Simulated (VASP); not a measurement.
Write the native input for VASP 6.6.1 that does the following.

```yaml
Task: single point
Functional: PBE
Potentials_or_basis: VASP PAW PBE potentials, release 64 (Cd, Se)
Cutoff: 500 eV
k_mesh: 4 × 4 × 4
Occupations: gaussian, width 0.2 eV
Spin: no spin polarisation
Dipole_correction: no
Further_INCAR_settings: ALGO = Normal; EDIFF = 1e-06; NBANDS = 35
```

The structure of Cd4Se lies in POSCAR:

```
Cd4Se
1.0
    0.0000000000      5.1553920764      5.1553920764
    5.1553920764      0.0000000000      5.1553920764
    5.1553920764      5.1553920764      0.0000000000
Cd Se
4 1
Direct
    0.3501939670      0.3501939670      0.3501939670
    0.3501939670      0.3501939670      0.9494180991
    0.3501939670      0.9494180991      0.3501939670
    0.9494180991      0.3501939670      0.3501939670
    0.5000000000      0.5000000000      0.5000000000
```

The cell was generated, and may not be a known phase.

The input as run:

INCAR

```
SYSTEM = Cd4Se
PREC     = Accurate       ! precision mode
ENCUT    = 500            ! plane-wave cutoff, eV
EDIFF    = 1E-6           ! SCF threshold, eV
ISMEAR   = 0              ! smearing method
SIGMA    = 0.2            ! smearing width, eV
LREAL    = .FALSE.        ! projectors in reciprocal space
LASPH    = .TRUE.         ! aspherical terms in the spheres
NELM     = 120            ! most SCF steps
ALGO     = Normal         ! electronic algorithm
ISIF     = 2              ! what is computed and relaxed
LWAVE    = .FALSE.        ! write WAVECAR
LCHARG   = .FALSE.        ! write CHGCAR
GGA      = PE             ! functional
NBANDS   = 35             ! bands
GGA_COMPAT= .FALSE.
```

KPOINTS

```
regular mesh
0
G
  4 4 4
  0 0 0
```

Potentials or basis: VASP PAW PBE potentials, release 64 (Cd, Se).

Run with:

```console
$ cat potpaw_PBE.64/Cd/POTCAR potpaw_PBE.64/Se/POTCAR > POTCAR
$ mpirun -np 1 vasp_std > vasp.out
```

It gave:

| Item | Value |
| --- | --- |
| Pressure | 0.8 GPa |
| Largest force | 0.048 eV/Å |
| Band gap on the k mesh | zero (bands 27 and 28 overlap by 0.86 eV) |

Run time: 110 s on 1 thread of Intel Xeon 8481C, on a shared host, peak memory 0.41 GiB.
